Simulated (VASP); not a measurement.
# BiB (F-43m) in VASP: single point with PBE

Aim: the single point of BiB with PBE.

Everything below comes from runs of VASP 6.6.1. Logs are shortened: lines on timing, memory, paths and dates and some standing lists are left out, and cuts for length are marked.

### Step 1. The cell of the first run

It takes space group F-43m (No. 216, cubic). Conventional cell: a = 5.440 Å, b = 5.440 Å, c = 5.440 Å, α = 90.00°, β = 90.00°, γ = 90.00°. Within 3.1 Å of B (site symmetry -43m) lie 4 Bi at 2.36 Å. Bi (site symmetry -43m) has 4 B at 2.36 Å within 3.1 Å.

### Step 2. Single point, PBE

Input file POSCAR:

```
BiB
1.0
    0.0000000000      2.7198780000      2.7198780000
    2.7198780000      0.0000000000      2.7198780000
    2.7198780000      2.7198780000      0.0000000000
B Bi
1 1
Direct
    0.0000000000      0.0000000000      0.0000000000
    0.2500000000      0.2500000000      0.2500000000
```

Input file INCAR.step1:

```
SYSTEM = BiB
PREC = Accurate ; ENCUT = 420
EDIFF = 1E-6 ; ISMEAR = -1
SIGMA = 0.0145 ; LREAL = .FALSE.
LASPH = .TRUE. ; NELM = 120
ALGO = Normal ; ISIF = 2
LWAVE = .FALSE. ; LCHARG = .TRUE.
GGA = PE ; NBANDS = 16
GGA_COMPAT = .FALSE. ; NEDOS = 2001
LORBIT = 11
```

Input file KPOINTS.step1:

```
Automatic mesh
0
G
  8 8 8
  0 0 0
```

Input file INCAR.step2:

```
SYSTEM = BiB
PREC = Accurate ; ENCUT = 420
EDIFF = 1E-6 ; ISMEAR = -5
SIGMA = 0.0145 ; LREAL = .FALSE.
LASPH = .TRUE. ; NELM = 120
ALGO = Normal ; ISIF = 2
LWAVE = .FALSE. ; LCHARG = .FALSE.
GGA = PE ; LORBIT = 11
NEDOS = 2001 ; ICHARG = 11
GGA_COMPAT = .FALSE.
```

Input file KPOINTS.step2:

```
Automatic mesh
0
G
  12 12 12
  0 0 0
```

Potentials or basis: VASP PAW PBE potentials, release 64 (B, Bi_d).

Run with:

```bash
cat potpaw_PBE.64/B/POTCAR potpaw_PBE.64/Bi_d/POTCAR > POTCAR
cp INCAR.step1 INCAR
cp KPOINTS.step1 KPOINTS
mpirun -np 1 vasp_std > vasp.out
cp INCAR.step2 INCAR
cp KPOINTS.step2 KPOINTS
mpirun -np 1 vasp_std > vasp.out
```

OUTCAR:

```text
SYSTEM = BiB
   PREC = Accurate
   ENCUT = 420
   EDIFF = 1E-6
   ISMEAR = -5
   LREAL = .FALSE.
   LASPH = .TRUE.
   NELM = 120
   ISIF = 2
   GGA = PE
   LORBIT = 11
   ICHARG = 11

 ion  position               nearest neighbor table
   1  0.000  0.000  0.000-   2 2.36   2 2.36   2 2.36   2 2.36
   2  0.250  0.250  0.250-   1 2.36   1 2.36   1 2.36   1 2.36

  LATTYP: Found a face centered cubic cell.
 ALAT       =     5.4397560000

  Lattice vectors:

 A1 = (   0.0000000000,   2.7198780000,   2.7198780000)
 A2 = (   2.7198780000,   0.0000000000,   2.7198780000)
 A3 = (   2.7198780000,   2.7198780000,   0.0000000000)

Analysis of symmetry for initial positions (statically):
=====================================================================
 Subroutine PRICEL returns:
 Original cell was already a primitive cell.

 Routine SETGRP: Setting up the symmetry group for a
 face centered cubic supercell.

 Subroutine GETGRP returns: Found 24 space group operations
 (whereof 24 operations were pure point group operations)
 out of a pool of 48 trial point group operations.

The static configuration has the point symmetry T_d .

Analysis of symmetry for dynamics (positions and initial velocities):
=====================================================================
 Subroutine PRICEL returns:
 Original cell was already a primitive cell.

 Routine SETGRP: Setting up the symmetry group for a
 face centered cubic supercell.

 Subroutine GETGRP returns: Found 24 space group operations
 (whereof 24 operations were pure point group operations)
 out of a pool of 48 trial point group operations.

The dynamic configuration has the point symmetry T_d .

 Subroutine INISYM returns: Found 24 space group operations
 (whereof 24 operations are pure point group operations),
 and found     1 'primitive' translations

----------------------------------------------------------------------------------------

                                     Primitive cell

  volume of cell :      40.2419

  direct lattice vectors                    reciprocal lattice vectors
     0.000000000  2.719878000  2.719878000    -0.183831775  0.183831775  0.183831775
     2.719878000  0.000000000  2.719878000     0.183831775 -0.183831775  0.183831775
     2.719878000  2.719878000  0.000000000     0.183831775  0.183831775 -0.183831775

  length of vectors
     3.846488356  3.846488356  3.846488356     0.318405974  0.318405974  0.318405974

  position of ions in fractional coordinates (direct lattice)
     0.000000000  0.000000000  0.000000000
     0.250000000  0.250000000  0.250000000

  ion indices of the primitive-cell ions
   primitive index   ion index
                 1           1
                 2           2

----------------------------------------------------------------------------------------

 KPOINTS: Automatic mesh

Automatic generation of k-mesh.
 Grid dimensions read from file:
 generate k-points for:   12   12   12

 Generating k-lattice:

  Cartesian coordinates                     Fractional coordinates (reciprocal lattice)
    -0.015319315  0.015319315  0.015319315     0.083333333  0.000000000  0.000000000
     0.015319315 -0.015319315  0.015319315     0.000000000  0.083333333  0.000000000
     0.015319315  0.015319315 -0.015319315     0.000000000  0.000000000  0.083333333

  Length of vectors
     0.026533831  0.026533831  0.026533831

  Shift w.r.t. Gamma in fractional coordinates (k-lattice)
     0.000000000  0.000000000  0.000000000

 TETIRR: Found    247 inequivalent tetrahedra from    10368

 Subroutine IBZKPT returns following result:
 ===========================================

 Found     72 irreducible k-points:

 Following reciprocal coordinates:
            Coordinates               Weight
  0.000000  0.000000  0.000000      1.000000
  0.083333  0.000000  0.000000      8.000000
  0.166667  0.000000  0.000000      8.000000
  0.250000  0.000000  0.000000      8.000000
  0.333333  0.000000  0.000000      8.000000
  0.416667  0.000000  0.000000      8.000000
[... 16 lines left out ...]
  0.500000  0.166667  0.000000     24.000000
 -0.416667  0.166667  0.000000     24.000000
 [... further k-points ...]
   k-points           NKPTS =     72   k-points in BZ     NKDIM =     72   number of bands    NBANDS=     13
   number of dos      NEDOS =   2001   number of ions     NIONS =      2
   total plane-waves  NPLWV =  21952
   dimension x,y,z NGX =    28 NGY =   28 NGZ =   28
   dimension x,y,z NGXF=    56 NGYF=   56 NGZF=   56
   ions per type =               1   1
   NGX,Y,Z   is equivalent  to a cutoff of  12.10, 12.10, 12.10 a.u.
   NGXF,Y,Z  is equivalent  to a cutoff of  24.20, 24.20, 24.20 a.u.
 SYSTEM =  BiB
   PREC   = accura    normal or accurate (medium, high low for compatibility)
   ISTART =      0    job   : 0-new  1-cont  2-samecut
   ICHARG =     11    charge: 1-file 2-atom 10-const
   ISPIN  =      1    spin polarized calculation?
   LNONCOLLINEAR =      F non collinear calculations
   LSORBIT =      F    spin-orbit coupling
   LASPH  =      T    aspherical Exc in radial PAW
   ENCUT  =  420.0 eV  30.87 Ry    5.56 a.u.   6.43  6.43  6.43*2*pi/ulx,y,z
   NELM   =    120;   NELMIN=  2; NELMDL=  0     # of ELM steps
   EDIFF  = 0.1E-05   stopping-criterion for ELM
   LREAL  =      F    real-space projection
   EDIFFG = 0.1E-04   stopping-criterion for IOM
   NSW    =      0    number of steps for IOM
   IBRION =     -1    ionic relax: 0-MD 1-quasi-New 2-CG
   NFREE  =      0    steps in history (QN), initial steepest desc. (CG)
   ISIF   =      2    stress and relaxation
   ISYM   =      2    0-nonsym 1-usesym 2-fastsym
   POTIM  = 0.5000    time-step for ionic-motion
   TEBEG  =    0.0;   TEEND  =   0.0 temperature during run
   PSTRESS=    0.0 pullay stress
   NELECT =      18.0000    total number of electrons
   NUPDOWN=      -1.0000    fix difference up-down
   EMIN   =  10.00;   EMAX   =-10.00  energy-range for DOS
   EFERMI =   0.00;   METHOD = LEGACY
   ISMEAR =    -5;   SIGMA  =   0.01  broadening in eV -4-tet -1-fermi 0-gaus
   EFERMI_NEDOS =   21; number of points for ismear=-14 and -15
   IALGO  =     38    algorithm
   IMIX   =      4    mixing-type and parameters
     AMIX     =   0.40;   BMIX     =  1.00
     AMIX_MAG =   1.60;   BMIX_MAG =  1.00
  volume/ion in A,a.u.               =      20.12       135.78
  Fermi-wavevector in a.u.,A,eV,Ry     =   1.252006  2.365947 21.327375  1.567518
  Thomas-Fermi vector in A             =   2.385926
   LORBIT       =     11    0 simple, 1 ext, 2 COOP (PROOUT), +10 PAW based schemes
   GGA     = PE    functional components
   LHFCALC =     F    Hartree Fock is set to
   AEXX    =    0.0000 exact exchange contribution
   IVDW    =     0    specifies the selected vdW correction
   LEPSILON=     F    determine dielectric tensor
   LRPA    =     F    only Hartree local field effects (RPA)
 non-spin polarized calculation
 Fermi weights with tetrahedron method with Bloechl corrections
  energy-cutoff  :      420.00
  volume of cell :       40.24
 maximum number of plane-waves:       817
 NGX is ok and might be reduce to    28

 number of electron      18.0000007 magnetization

 Free energy of the ion-electron system (eV)
  ---------------------------------------------------
  ext. energy  EPLUGINS =         0.00000000
  ---------------------------------------------------
  free energy    TOTEN  =        -8.97947979 eV

  energy without entropy =       -8.97947979  energy(sigma->0) =       -8.97947979

 E-fermi :   7.4785     XC(G=0): -10.1526

 val. band max:        7.4667907444   @ k =   0.0000   0.0000   0.0000
 cond. band min:       7.9530537710   @ k =   0.0000   0.0000   0.0000
 fundamental gap:      0.4862630267
 Fermi energy:         7.4785094256

 k-point     1 :       0.0000    0.0000    0.0000
  band No.  band energies     occupation
      1     -15.7204      2.00000
      2     -15.7204      2.00000
      3     -15.7204      2.00000
      4     -15.6268      2.00000
      5     -15.6268      2.00000
      6      -6.8872      2.00000
      7       7.4668      2.00000
      8       7.4668      2.00000
      9       7.4668      2.00000
     10       7.9531      0.00000
     11      10.3155      0.00000
     12      10.3155      0.00000
     13      10.3155      0.00000

 k-point     2 :       0.0833    0.0000    0.0000
  band No.  band energies     occupation
      1     -15.7199      2.00000
      2     -15.7173      2.00000
      3     -15.7173      2.00000
      4     -15.6267      2.00000
      5     -15.6267      2.00000
      6      -6.7952      2.00000
      7       6.1722      2.00000
      8       7.2810      2.00000
      9       7.2810      2.00000
     10       8.5429      0.00000
     11      10.5389      0.00000
     12      10.5389      0.00000
     13      10.5689      0.00000

 k-point     3 :       0.1667    0.0000    0.0000
  band No.  band energies     occupation
      1     -15.7186      2.00000
      2     -15.7094      2.00000
      3     -15.7094      2.00000
      4     -15.6258      2.00000
      5     -15.6258      2.00000
      6      -6.5233      2.00000
      7       4.4349      2.00000
      8       6.8760      2.00000
      9       6.8760      2.00000
     10       8.5473      0.00000
     11      11.0135      0.00000
     12      11.0135      0.00000
     13      11.3463      0.00000

 k-point     4 :       0.2500    0.0000    0.0000
  band No.  band energies     occupation
      1     -15.7171      2.00000
      2     -15.7010      2.00000
      3     -15.7010      2.00000
      4     -15.6221      2.00000
      5     -15.6221      2.00000
      6      -6.0883      2.00000
      7       2.7251      2.00000
      8       6.4522      2.00000
      9       6.4522      2.00000
     10       8.3325      0.00000
     11      11.4329      0.00000
     12      11.4329      0.00000
     13      12.2887      0.00000

 k-point     5 :       0.3333    0.0000    0.0000
  band No.  band energies     occupation
      1     -15.7159      2.00000
      2     -15.6956      2.00000
      3     -15.6956      2.00000
      4     -15.6153      2.00000
      5     -15.6153      2.00000
      6      -5.5362      2.00000
      7       1.2110      2.00000
      8       6.1089      2.00000
      9       6.1089      2.00000
     10       8.1402      0.00000
     11      11.6410      0.00000
     12      11.6410      0.00000
     13      13.0805      0.00000
[... 257 lines left out ...]
 k-point    22 :       0.4167    0.1667    0.0000
  band No.  band energies     occupation
      1     -15.7256      2.00000
      2     -15.6810      2.00000
      3     -15.6752      2.00000
      4     -15.6307      2.00000
      5     -15.6042      2.00000
      6      -5.0517      2.00000
      7       0.8505      2.00000
      8       4.4784      2.00000
      9       5.1548      2.00000
     10       9.2133      0.00000
     11      10.9610      0.00000
     12      12.9468      0.00000
     13      12.9865      0.00000

 k-point    23 :       0.5000    0.1667    0.0000
  band No.  band energies     occupation
      1     -15.7189      2.00000
      2     -15.6834      2.00000
      3     -15.6747      2.00000
      4     -15.6226      2.00000
      5     -15.6042      2.00000
      6      -4.5881      2.00000
      7      -0.0044      2.00000
      8       4.0839      2.00000
      9       5.1914      2.00000
     10       9.1794      0.00000
     11      11.1741      0.00000
     12      12.8002      0.00000
     13      13.6835      0.00000

 k-point    24 :      -0.4167    0.1667    0.0000
  band No.  band energies     occupation
      1     -15.7135      2.00000
      2     -15.6869      2.00000
      3     -15.6759      2.00000
      4     -15.6158      2.00000
      5     -15.6102      2.00000
      6      -4.5105      2.00000
      7      -0.1291      2.00000
      8       3.8505      2.00000
      9       5.3982      2.00000
     10       9.2118      0.00000
     11      11.2984      0.00000
     12      12.5421      0.00000
     13      14.0295      0.00000

 [... further k-points ...]

------------------------ aborting loop because EDIFF is reached ----------------------------------------

  FORCE on cell =-STRESS in cart. coord.  units (eV):
  Direction    XX          YY          ZZ          XY          YZ          ZX
  --------------------------------------------------------------------------------------
  -------------------------------------------------------------------------------------
  Total        0.9256088      0.9256088      0.9256088      0.0000000      0.0000000      0.0000000
  in kB       36.8518908     36.8518908     36.8518908      0.0000000      0.0000000      0.0000000
  external PRESSURE =      36.8518908 kB  Pullay stress =       0.0000000 kB

 VOLUME and BASIS-vectors are now :
 -----------------------------------------------------------------------------
  energy-cutoff  :      420.00
  volume of cell :       40.24
      direct lattice vectors                 reciprocal lattice vectors
     0.000000000  2.719878000  2.719878000    -0.183831775  0.183831775  0.183831775
     2.719878000  0.000000000  2.719878000     0.183831775 -0.183831775  0.183831775
     2.719878000  2.719878000  0.000000000     0.183831775  0.183831775 -0.183831775

 POSITION                                       TOTAL-FORCE (eV/Angst)
 -----------------------------------------------------------------------------------
      0.00000      0.00000      0.00000        -0.000000     -0.000000     -0.000000
      1.35994      1.35994      1.35994         0.000000      0.000000      0.000000
 -----------------------------------------------------------------------------------
    total drift:                                0.000000      0.000000      0.000000

  FREE ENERGIE OF THE ION-ELECTRON SYSTEM (eV)
  ---------------------------------------------------
  free  energy   TOTEN  =        -8.9794797908 eV

  energy  without entropy=       -8.9794797908  energy(sigma->0) =       -8.97947979

 total charge

# of ion       s       p       d       tot
------------------------------------------
    1        0.677   1.024   0.000   1.701
    2        1.420   1.629   9.968  13.017
--------------------------------------------------
tot          2.097   2.653   9.968  14.718
```

Wall time 36 s (1 thread of AMD EPYC 7R13, shared host); peak memory 0.16 GiB.

Results:

```
Valence electrons inside the program's atomic spheres : B 1.70; Bi 13.02
```

Levels at points of the mesh, in eV from the valence-band top:
| k point | band 5 | band 6 | band 7 | band 8 | band 9 | band 10 | band 11 | band 12 | band 13 |
| --- | --- | --- | --- | --- | --- | --- | --- | --- | --- |
| (0.00, 0.00, 0.00) | -23.09 | -14.35 | 0.00 | 0.00 | 0.00 | 0.49 | 2.85 | 2.85 | 2.85 |
| (0.50, 0.00, 0.00) | -23.07 | -12.20 | -7.85 | -1.65 | -1.65 | 0.51 | 4.22 | 4.22 | 6.02 |
| (0.50, 0.50, 0.00) | -23.06 | -11.23 | -7.96 | -3.57 | -3.57 | 0.87 | 0.96 | 8.47 | 8.85 |

Caveat: spin-orbit coupling is left out, which moves the levels of the heavy elements.
